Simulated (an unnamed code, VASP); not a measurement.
**RbNaP3 in VASP and in the unnamed code**

```
Rb Na P
1.0
     6.64035    0.00000    0.00000
    -3.32017    5.75071    0.00000
     0.00000    0.00000    6.92506
Rb Na P
2 2 6
Direct
  0.33333 0.66667 0.75000
  0.66667 0.33333 0.25000
  0.00000 0.00000 0.50000
  0.00000 0.00000 0.00000
  0.22318 0.44635 0.25000
  0.77682 0.22318 0.75000
  0.77682 0.55365 0.75000
  0.22318 0.77682 0.25000
  0.55365 0.77682 0.25000
  0.44635 0.22318 0.75000
```

Alike in both runs: functional PBE; k mesh 6 × 6 × 6; occupations gaussian, width 0.1 eV; no spin polarisation.

The unnamed code relaxed the structure, and its values are those at the end. VASP's run is a single point on that final structure, the one shown.

|  | VASP | unnamed code |
| --- | --- | --- |
| version | VASP 6.6.1 | unnamed code |
| potentials or method | VASP PAW PBE potentials, release 64 (Rb_sv, Na_pv, P) | scalar-relativistic, plane waves, PAW |
| plane-wave cutoff (eV) | 520 | 420 |
| valence electrons in the cell | 62 | 66 |

VASP gave:

| Quantity | Value |
| --- | --- |
| gap on the k mesh at the Fermi level (eV) | none |
| pressure (GPa) | -0.1 |
| rms of the force components (eV/Å) | 0.038 |

Estimate the unnamed code's values.

gap on the k mesh at the Fermi level (eV): none; pressure (GPa): 0.0; rms of the force components (eV/Å): 0.000.

A gap of «none» marks a metal or a gap that the smearing closes. VASP's potentials hold 62 valence electrons a cell and the unnamed code's 66, so a difference there can come from the potentials and not from the codes.

Cost of the runs:

- unnamed code: 83 s of wall time on 1 thread of an Arm Neoverse V1, started by `dft run input.yaml --threads 1 --pin off --max-ram 2560MiB --backend cpu --events-out ev --progress --plain --runs-dir out`.

Each run was timed once on a host shared with other jobs, which can slow it. The unnamed code's time covers its whole relaxation, of 4 steps. The unnamed code was a development build. These times show the scale of the cost.
